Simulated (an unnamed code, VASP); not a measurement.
**One calculation of MnBi4Se7, two programs**

```
CELL_PARAMETERS angstrom
0.00000 4.13471 0.00000
6.72594 -2.06736 0.00000
3.13821 0.00000 -11.91554
ATOMIC_POSITIONS crystal
Bi 0.12159 0.24318 0.07234
Bi 0.87841 0.75682 0.92766
Bi 0.32120 0.64240 0.33743
Bi 0.67880 0.35760 0.66257
Mn 0.00000 0.00000 0.50000
Se 0.96900 0.93800 0.30050
Se 0.03100 0.06200 0.69950
Se 0.25740 0.51480 0.85590
Se 0.74260 0.48520 0.14410
Se 0.35100 0.70200 0.54730
Se 0.64900 0.29800 0.45270
Se 0.50000 0.00000 0.00000
```

Alike in both runs: task single point; functional PBE; k mesh 6 × 6 × 2; no spin polarisation.

|  | VASP | unnamed code |
| --- | --- | --- |
| version | VASP 6.6.1 | unnamed code |
| potentials or method | VASP PAW PBE potentials, release 64 (Bi_d, Mn_pv, Se), cutoff 500 eV | PAW plane waves |
| occupations | fermi-dirac, width 0.1 eV | fermi-dirac |
| valence electrons in the cell | 115 | 187 |

|  | VASP | unnamed code | unnamed code less VASP |
| --- | --- | --- | --- |
| pressure (GPa) | 0.0 | -0.1 | -0.04 |
| traceless stress, the component that is largest in VASP (GPa) | 0.60 | 0.59 | -0.008 |
| rms of the force components (eV/Å) | 0.432 | 0.433 | +0.0007 |

Atom by atom the forces differ by 0.006 eV/Å (rms over components). VASP's potentials hold 115 valence electrons a cell and the unnamed code's 187, so a difference there can come from the potentials and not from the codes.

Neither program's run includes spin-orbit coupling.
